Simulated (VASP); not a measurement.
Here is a VASP 6.6.1 calculation.

INCAR

```
SYSTEM = SrB2Te4
PREC = Accurate
ENCUT = 500
EDIFF = 1E-6
ISMEAR = 0
SIGMA = 0.02
LREAL = .FALSE.
LASPH = .TRUE.
NELM = 120
ALGO = Normal
ISIF = 2
LWAVE = .FALSE.
LCHARG = .TRUE.
GGA = PE
LELF = .TRUE.
LVHAR = .TRUE.
NBANDS = 29
GGA_COMPAT = .FALSE.
```

Contents of KPOINTS:

```
regular mesh
0
G
  8 8 8
  0 0 0
```

File POSCAR:

```
SrB2Te4
1.0
   -4.0791176476      4.0791176476      3.0555071192
    4.0791176476     -4.0791176476      3.0555071192
    4.0791176476      4.0791176476     -3.0555071192
Sr B Te
1 2 4
Direct
    0.0000000000      0.0000000000      0.0000000000
    0.5000000000      0.0000000000      0.5000000000
    0.0000000000      0.5000000000      0.5000000000
    0.8983037855      0.3983037855      0.7966075710
    0.1016962145      0.8983037855      0.5000000000
    0.3983037855      0.6016962145      0.5000000000
    0.6016962145      0.1016962145      0.2033924290
```

Potentials or basis: VASP PAW PBE potentials, release 64 (Sr_sv, B, Te).

Launch:

```sh
$ cat potpaw_PBE.64/Sr_sv/POTCAR potpaw_PBE.64/B/POTCAR potpaw_PBE.64/Te/POTCAR > POTCAR
$ mpirun -np 1 vasp_std > vasp.out
```

(1) Estimate the largest force.

(2) Estimate the pressure.

(3) Estimate the band gap on the k mesh.

Answers

(1) 0.029 eV/Å.

(2) 0.1 GPa.

(3) 0.35 eV (least direct gap 0.62 eV).

Caveat: semilocal functionals underestimate gaps, and a narrow one can read as zero; spin-orbit coupling is left out, which moves the levels of the heavy elements.

Cost: the PBE single point behind this (7 atoms in its input) needed 9.7 min (wall time) on one MPI rank of Intel Xeon 8259CL. The host was shared, so the time is rough.
